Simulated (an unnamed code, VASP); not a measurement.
**Al3GaN4: VASP beside the unnamed code**

```xyz
8
Lattice="2.9156 -4.1227 0.0000 2.9156 4.1227 0.0000 0.0000 0.0000 2.9153" Properties=species:S:1:pos:R:3 pbc="T T T"
Al    0.0000    0.0000    0.0000
Al    1.4578    2.0613    1.4577
Al    1.4578   -2.0613    1.4577
Ga    2.9156    0.0000    0.0000
N     2.9156   -2.0914    0.0000
N     2.9156    2.0914    0.0000
N     4.4170    0.0000    1.4577
N     1.4141    0.0000    1.4577
```

Alike in both runs: task relaxation of cell and atoms; functional PBE; k mesh 6 × 6 × 8; occupations gaussian, width 0.02 eV; no spin polarisation.

|  | VASP | unnamed code |
| --- | --- | --- |
| version | VASP 6.6.1 | unnamed code |
| potentials or method | VASP PAW PBE potentials, release 64 (Al, Ga_d, N) | scalar-relativistic, plane waves, PAW |
| plane-wave cutoff (eV) | 600 | 420 |
| valence electrons in the cell | 42 | 42 |

```csv
,VASP,unnamed code,unnamed code less VASP
"gap on the k mesh at the Fermi level, each at its own relaxed structure (eV)",2.52,2.54,+0.014
relaxed volume (Å³/atom),8.75,8.76,+0.006
relaxed length of the cell vector where the two differ most in proportion (Å),2.914,2.915,+0.0009
```

Time and hardware:

|  | VASP | unnamed code |
| --- | --- | --- |
| wall time | not given | 20 s |
| run on | 1 core | 1 thread |
| processor | Intel Xeon Platinum 8488C (Sapphire Rapids) | Intel Xeon at 2.7 GHz |
| launch command | `mpirun -np 1 vasp_std > vasp.out` | `dft run input.yaml --threads 1 --pin off --max-ram 2560MiB --backend cpu --events-out ev --progress --plain --runs-dir out` |

Each time is that of a single run on a host shared with other jobs, which can slow it. The unnamed code's time covers its whole relaxation, of 2 steps. The unnamed code was a development build.
